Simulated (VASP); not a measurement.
# Sn2F (P-3m1) in VASP: single point with PBE

Aim: the single point of Sn2F with PBE.

Program: VASP 6.6.1. These are calculated values, not measurements. Logs are shortened: lines on timing, memory, paths and dates and some standing lists are left out, and cuts for length are marked.

## 1. The cell of the first run

It takes space group P-3m1 (No. 164, trigonal). The conventional cell has a = 4.737 Å, b = 4.737 Å, c = 3.296 Å, α = 90.00°, β = 90.00°, γ = 120.00°. Sn (site symmetry 3m) has 6 F at 2.84 to 3.72 Å and 8 Sn at 3.14 to 3.30 Å within 3.8 Å. F (site symmetry -3m) has 12 Sn at 2.84 to 3.72 Å and 2 F at 3.30 Å within 3.8 Å.

## 2. Single point, PBE

Contents of POSCAR:

```
Sn2F
1.0
    4.7374146608      0.0000000000      0.0000000000
   -2.3687073304      4.1027214445      0.0000000000
    0.0000000000      0.0000000000      3.2960577982
Sn F
2 1
Direct
    0.3333333333      0.6666666667      0.2328572897
    0.6666666667      0.3333333333      0.7671427103
    0.0000000000      0.0000000000      0.0000000000
```

Contents of INCAR.step1:

```
PREC = Accurate
ENCUT = 520
EDIFF = 1E-6
ISMEAR = 0
SIGMA = 0.1
LREAL = F
LASPH = T
NELM = 60
ALGO = Normal
ISIF = 2
LWAVE = F
LCHARG = T
GGA = PE
NBANDS = 24
```

Contents of KPOINTS.step1:

```
Automatic mesh
0
Gamma
  12 12 14
```

Contents of INCAR.step2:

```
PREC = Accurate
ENCUT = 520
EDIFF = 1E-6
ISMEAR = -5
SIGMA = 0.1
LREAL = F
LASPH = T
NELM = 60
ALGO = Normal
ISIF = 2
LWAVE = F
LCHARG = F
GGA = PE
LORBIT = 10
NEDOS = 1001
ICHARG = 11
```

Contents of KPOINTS.step2:

```
Automatic mesh
0
Gamma
  18 18 21
```

Potentials or basis: VASP PAW PBE potentials, release 64 (Sn_d, F).

Run with:

```bash
$ cat potpaw_PBE.64/Sn_d/POTCAR potpaw_PBE.64/F/POTCAR > POTCAR
$ cp INCAR.step1 INCAR
$ cp KPOINTS.step1 KPOINTS
$ mpirun -np 1 vasp_std > vasp.out
$ cp INCAR.step2 INCAR
$ cp KPOINTS.step2 KPOINTS
$ mpirun -np 1 vasp_std > vasp.out
```

OUTCAR:

```text
PREC = Accurate
   ENCUT = 520
   EDIFF = 1E-6
   ISMEAR = -5
   LREAL = F
   LASPH = T
   NELM = 60
   ISIF = 2
   GGA = PE
   LORBIT = 10
   ICHARG = 11

 ion  position               nearest neighbor table
   1  0.333  0.667  0.233-   2 3.14   2 3.14   2 3.14   2 3.25   2 3.25   2 3.25
   2  0.667  0.333  0.767-   1 3.14   1 3.14   1 3.14   1 3.25   1 3.25   1 3.25
   3  0.000  0.000  0.000-

  LATTYP: Found a hexagonal cell.
 ALAT       =     4.7374146608
 C/A-ratio  =     0.6957503267

  Lattice vectors:

 A1 = (   4.7374146608,   0.0000000000,   0.0000000000)
 A2 = (  -2.3687073304,   4.1027214445,   0.0000000000)
 A3 = (   0.0000000000,   0.0000000000,   3.2960577982)

Analysis of symmetry for initial positions (statically):
=====================================================================
 Subroutine PRICEL returns:
 Original cell was already a primitive cell.

 Routine SETGRP: Setting up the symmetry group for a
 hexagonal supercell.

 Subroutine GETGRP returns: Found 12 space group operations
 (whereof 12 operations were pure point group operations)
 out of a pool of 24 trial point group operations.

The static configuration has the point symmetry D_3d.

Analysis of symmetry for dynamics (positions and initial velocities):
=====================================================================
 Subroutine PRICEL returns:
 Original cell was already a primitive cell.

 Routine SETGRP: Setting up the symmetry group for a
 hexagonal supercell.

 Subroutine GETGRP returns: Found 12 space group operations
 (whereof 12 operations were pure point group operations)
 out of a pool of 24 trial point group operations.

The dynamic configuration has the point symmetry D_3d.

 Subroutine INISYM returns: Found 12 space group operations
 (whereof 12 operations are pure point group operations),
 and found     1 'primitive' translations

----------------------------------------------------------------------------------------

                                     Primitive cell

  volume of cell :      64.0631

  direct lattice vectors                    reciprocal lattice vectors
     4.737414661  0.000000000  0.000000000     0.211085597  0.121870326  0.000000000
    -2.368707330  4.102721445  0.000000000     0.000000000  0.243740652  0.000000000
     0.000000000  0.000000000  3.296057798     0.000000000  0.000000000  0.303392738

  length of vectors
     4.737414661  4.737414661  3.296057798     0.243740652  0.243740652  0.303392738

  position of ions in fractional coordinates (direct lattice)
     0.333333333  0.666666667  0.232857290
     0.666666667  0.333333333  0.767142710
     0.000000000  0.000000000  0.000000000

  ion indices of the primitive-cell ions
   primitive index   ion index
                 1           1
                 2           2
                 3           3

----------------------------------------------------------------------------------------

 KPOINTS: Automatic mesh

Automatic generation of k-mesh.
 Grid dimensions read from file:
 generate k-points for:   18   18   21

 Generating k-lattice:

  Cartesian coordinates                     Fractional coordinates (reciprocal lattice)
     0.011726978  0.006770574  0.000000000     0.055555556  0.000000000  0.000000000
     0.000000000  0.013541147  0.000000000     0.000000000  0.055555556  0.000000000
     0.000000000  0.000000000  0.014447273     0.000000000  0.000000000  0.047619048

  Length of vectors
     0.013541147  0.013541147  0.014447273

  Shift w.r.t. Gamma in fractional coordinates (k-lattice)
     0.000000000  0.000000000  0.000000000

 TETIRR: Found  10041 inequivalent tetrahedra from    40824

 Subroutine IBZKPT returns following result:
 ===========================================

 Found    677 irreducible k-points:

 Following reciprocal coordinates:
            Coordinates               Weight
  0.000000  0.000000  0.000000      1.000000
  0.055556 -0.000000  0.000000      6.000000
  0.111111 -0.000000  0.000000      6.000000
  0.166667 -0.000000  0.000000      6.000000
  0.222222 -0.000000  0.000000      6.000000
  0.277778 -0.000000  0.000000      6.000000
[... 16 lines left out ...]
  0.333333  0.111111  0.000000     12.000000
  0.388889  0.111111  0.000000     12.000000
 [... further k-points ...]
   k-points           NKPTS =    677   k-points in BZ     NKDIM =    677   number of bands    NBANDS=     21
   number of dos      NEDOS =   1001   number of ions     NIONS =      3
   total plane-waves  NPLWV =  36288
   dimension x,y,z NGX =    36 NGY =   36 NGZ =   28
   dimension x,y,z NGXF=    72 NGYF=   72 NGZF=   56
   ions per type =               2   1
   NGX,Y,Z   is equivalent  to a cutoff of  12.63, 12.63, 14.12 a.u.
   NGXF,Y,Z  is equivalent  to a cutoff of  25.27, 25.27, 28.25 a.u.
 SYSTEM =  unknown system
   PREC   = accura    normal or accurate (medium, high low for compatibility)
   ISTART =      0    job   : 0-new  1-cont  2-samecut
   ICHARG =     11    charge: 1-file 2-atom 10-const
   ISPIN  =      1    spin polarized calculation?
   LNONCOLLINEAR =      F non collinear calculations
   LSORBIT =      F    spin-orbit coupling
   LASPH  =      T    aspherical Exc in radial PAW
   ENCUT  =  520.0 eV  38.22 Ry    6.18 a.u.   8.81  8.81  6.13*2*pi/ulx,y,z
   NELM   =     60;   NELMIN=  2; NELMDL=  0     # of ELM steps
   EDIFF  = 0.1E-05   stopping-criterion for ELM
   LREAL  =      F    real-space projection
   EDIFFG = 0.1E-04   stopping-criterion for IOM
   NSW    =      0    number of steps for IOM
   IBRION =     -1    ionic relax: 0-MD 1-quasi-New 2-CG
   NFREE  =      0    steps in history (QN), initial steepest desc. (CG)
   ISIF   =      2    stress and relaxation
   ISYM   =      2    0-nonsym 1-usesym 2-fastsym
   POTIM  = 0.5000    time-step for ionic-motion
   TEBEG  =    0.0;   TEEND  =   0.0 temperature during run
   PSTRESS=    0.0 pullay stress
   NELECT =      35.0000    total number of electrons
   NUPDOWN=      -1.0000    fix difference up-down
   EMIN   =  10.00;   EMAX   =-10.00  energy-range for DOS
   EFERMI =   0.00;   METHOD = LEGACY
   ISMEAR =    -5;   SIGMA  =   0.10  broadening in eV -4-tet -1-fermi 0-gaus
   EFERMI_NEDOS =   21; number of points for ismear=-14 and -15
   IALGO  =     38    algorithm
   IMIX   =      4    mixing-type and parameters
     AMIX     =   0.40;   BMIX     =  1.00
     AMIX_MAG =   1.60;   BMIX_MAG =  1.00
  volume/ion in A,a.u.               =      21.35       144.11
  Fermi-wavevector in a.u.,A,eV,Ry     =   1.338325  2.529067 24.369565  1.791112
  Thomas-Fermi vector in A             =   2.466804
   LORBIT       =     10    0 simple, 1 ext, 2 COOP (PROOUT), +10 PAW based schemes
   GGA     = PE    functional components
   LHFCALC =     F    Hartree Fock is set to
   AEXX    =    0.0000 exact exchange contribution
   IVDW    =     0    specifies the selected vdW correction
   LEPSILON=     F    determine dielectric tensor
   LRPA    =     F    only Hartree local field effects (RPA)
 non-spin polarized calculation
 Fermi weights with tetrahedron method with Bloechl corrections
  energy-cutoff  :      520.00
  volume of cell :       64.06
 maximum number of plane-waves:      1752

 number of electron      35.0000005 magnetization

 Free energy of the ion-electron system (eV)
  ---------------------------------------------------
  ext. energy  EPLUGINS =         0.00000000
  ---------------------------------------------------
  free energy    TOTEN  =       -11.89058836 eV

  energy without entropy =      -11.89058836  energy(sigma->0) =      -11.89058836

 E-fermi :   6.6839     XC(G=0): -10.2061

 val. band max:        6.7575548292   @ k =   0.2778   0.1111   0.3333
 cond. band min:       6.6032851920   @ k =  -0.1667  -0.4444   0.3333
 fundamental gap:     -0.1542696372
 Fermi energy:         6.6839115124

 k-point     1 :       0.0000    0.0000    0.0000
  band No.  band energies     occupation
      1     -15.5189      2.00000
      2     -14.9769      2.00000
      3     -14.9018      2.00000
      4     -14.9018      2.00000
      5     -14.8507      2.00000
      6     -14.8507      2.00000
[... 13 lines left out ...]
     20      10.9050      0.00000
     21      10.9051      0.00000

 k-point     2 :       0.0556   -0.0000    0.0000
  band No.  band energies     occupation
      1     -15.5200      2.00000
      2     -14.9761      2.00000
      3     -14.9030      2.00000
      4     -14.9016      2.00000
      5     -14.8544      2.00000
      6     -14.8533      2.00000
[... 13 lines left out ...]
     20      10.8391      0.00000
     21      10.9422      0.00000

 k-point     3 :       0.1111   -0.0000    0.0000
  band No.  band energies     occupation
      1     -15.5223      2.00000
      2     -14.9739      2.00000
      3     -14.9061      2.00000
      4     -14.9007      2.00000
      5     -14.8609      2.00000
      6     -14.8564      2.00000
[... 13 lines left out ...]
     20      10.6753      0.00000
     21      11.0534      0.00000

 k-point     4 :       0.1667   -0.0000    0.0000
  band No.  band energies     occupation
      1     -15.5262      2.00000
      2     -14.9702      2.00000
      3     -14.9108      2.00000
      4     -14.8991      2.00000
      5     -14.8670      2.00000
      6     -14.8571      2.00000
[... 13 lines left out ...]
     20      10.5065      0.00000
     21      11.2368      0.00000

 k-point     5 :       0.2222   -0.0000    0.0000
  band No.  band energies     occupation
      1     -15.5313      2.00000
      2     -14.9652      2.00000
      3     -14.9161      2.00000
      4     -14.8964      2.00000
      5     -14.8721      2.00000
      6     -14.8574      2.00000
[... 13 lines left out ...]
     20      10.4970      0.00000
     21      11.4873      0.00000

 k-point     6 :       0.2778   -0.0000    0.0000
  band No.  band energies     occupation
      1     -15.5368      2.00000
      2     -14.9588      2.00000
      3     -14.9213      2.00000
      4     -14.8926      2.00000
      5     -14.8763      2.00000
      6     -14.8616      2.00000
[... 13 lines left out ...]
     20      10.7499      0.00000
     21      11.7936      0.00000

 k-point     7 :       0.3333   -0.0000    0.0000
  band No.  band energies     occupation
      1     -15.5423      2.00000
      2     -14.9510      2.00000
      3     -14.9259      2.00000
      4     -14.8886      2.00000
      5     -14.8797      2.00000
      6     -14.8691      2.00000
[... 13 lines left out ...]
     20      11.2287      0.00000
     21      12.1334      0.00000
[... 291 lines left out ...]
      1     -15.5333      2.00000
      2     -14.9636      2.00000
      3     -14.9169      2.00000
      4     -14.8961      2.00000
      5     -14.8704      2.00000
      6     -14.8553      2.00000
[... 13 lines left out ...]
     20      10.5098      0.00000
     21      11.7527      0.00000

 k-point    21 :       0.2222    0.1111    0.0000
  band No.  band energies     occupation
      1     -15.5387      2.00000
      2     -14.9577      2.00000
      3     -14.9211      2.00000
      4     -14.8925      2.00000
      5     -14.8746      2.00000
      6     -14.8569      2.00000
[... 13 lines left out ...]
     20      10.7461      0.00000
     21      12.1710      0.00000

 k-point    22 :       0.2778    0.1111    0.0000
  band No.  band energies     occupation
      1     -15.5442      2.00000
      2     -14.9507      2.00000
      3     -14.9248      2.00000
      4     -14.8887      2.00000
      5     -14.8800      2.00000
      6     -14.8608      2.00000
[... 13 lines left out ...]
     20      11.0264      0.00000
     21      12.6417      0.00000

 k-point    23 :       0.3333    0.1111    0.0000
  band No.  band energies     occupation
      1     -15.5488      2.00000
      2     -14.9433      2.00000
      3     -14.9271      2.00000
      4     -14.8874      2.00000
      5     -14.8859      2.00000
      6     -14.8622      2.00000
[... 13 lines left out ...]
     20      11.3464      0.00000
     21      13.0519      0.00000

 k-point    24 :       0.3889    0.1111    0.0000
  band No.  band energies     occupation
      1     -15.5519      2.00000
      2     -14.9378      2.00000
      3     -14.9269      2.00000
      4     -14.8950      2.00000
      5     -14.8848      2.00000
      6     -14.8613      2.00000
[... 13 lines left out ...]
     20      11.6832      0.00000
     21      12.9843      0.00000

 [... further k-points ...]

------------------------ aborting loop because EDIFF is reached ----------------------------------------

  FORCE on cell =-STRESS in cart. coord.  units (eV):
  Direction    XX          YY          ZZ          XY          YZ          ZX
  --------------------------------------------------------------------------------------
  -------------------------------------------------------------------------------------
  Total       -0.0698568     -0.0698568     -0.0835702      0.0000000      0.0000000      0.0000000
  in kB       -1.7470724     -1.7470724     -2.0900358      0.0000000      0.0000000      0.0000000
  external PRESSURE =      -1.8613935 kB  Pullay stress =       0.0000000 kB

 VOLUME and BASIS-vectors are now :
 -----------------------------------------------------------------------------
  energy-cutoff  :      520.00
  volume of cell :       64.06
      direct lattice vectors                 reciprocal lattice vectors
     4.737414661  0.000000000  0.000000000     0.211085597  0.121870326  0.000000000
    -2.368707330  4.102721445  0.000000000     0.000000000  0.243740652  0.000000000
     0.000000000  0.000000000  3.296057798     0.000000000  0.000000000  0.303392738

 POSITION                                       TOTAL-FORCE (eV/Angst)
 -----------------------------------------------------------------------------------
     -0.00000      2.73515      0.76751        -0.000000      0.000000      0.002497
      2.36871      1.36757      2.52855        -0.000000      0.000000     -0.002497
      0.00000      0.00000      0.00000         0.000000      0.000000      0.000000
 -----------------------------------------------------------------------------------
    total drift:                               -0.000000      0.000000     -0.000000

  FREE ENERGIE OF THE ION-ELECTRON SYSTEM (eV)
  ---------------------------------------------------
  free  energy   TOTEN  =       -11.8905883563 eV

  energy  without entropy=      -11.8905883563  energy(sigma->0) =      -11.89058836

 total charge

# of ion       s       p       d       tot
------------------------------------------
    1        1.292   0.836   9.977  12.105
    2        1.292   0.836   9.977  12.105
    3        1.747   4.275   0.000   6.022
--------------------------------------------------
tot          4.332   5.947  19.954  30.233
```

It took 4.7 min on 1 thread of Intel Xeon 6975P-C (Granite Rapids), shared host; peak memory 0.82 GiB.

What came out:

```yaml
Valence_electrons_inside_the_program's_atomic_spheres: Sn 12.11; F 6.02
```

Caveat: spin-orbit coupling is left out, which moves the levels of the heavy elements.
